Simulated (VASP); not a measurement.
A run of VASP 6.6.1:

INCAR

```
SYSTEM = AlAs
PREC = Accurate
ENCUT = 400
EDIFF = 1E-6
ISMEAR = 0
SIGMA = 0.02
LREAL = .FALSE.
LASPH = .TRUE.
NELM = 120
ALGO = Normal
ISIF = 2
LWAVE = .FALSE.
LCHARG = .TRUE.
LDIPOL = .TRUE.
IDIPOL = 3
DIPOL = 0.5 0.5 0.500
GGA = PE
IVDW = 12
LELF = .TRUE.
LVHAR = .TRUE.
LVACPOTAV = .TRUE.
NBANDS = 11
GGA_COMPAT = .FALSE.
NELMDL = -8
```

The input KPOINTS:

```
regular mesh
0
G
  9 9 1
  0 0 0
```

File POSCAR:

```
AlAs
1.0
    4.0470000000      0.0000000000      0.0000000000
   -2.0235000000      3.5048048091      0.0000000000
    0.0000000000      0.0000000000     28.0000000000
Al As
1 1
Direct
    0.3333333333      0.6666666667      0.5178571429
    0.6666666667      0.3333333333      0.4821428571
```

Potentials or basis: VASP PAW PBE potentials, release 64 (Al, As).

Command:

```console
$ cat potpaw_PBE.64/Al/POTCAR potpaw_PBE.64/As/POTCAR > POTCAR
$ mpirun -np 1 vasp_std > vasp.out
```

Hardware: 1 thread of Intel(R) Xeon(R) Processor (Emerald Rapids), on a shared host.

How long does it take, and how much memory?

Wall time 92 s on 1 thread of Intel(R) Xeon(R) Processor (Emerald Rapids) (shared host), peak memory 0.39 GiB. Counts: scf iterations 25, k points 12.
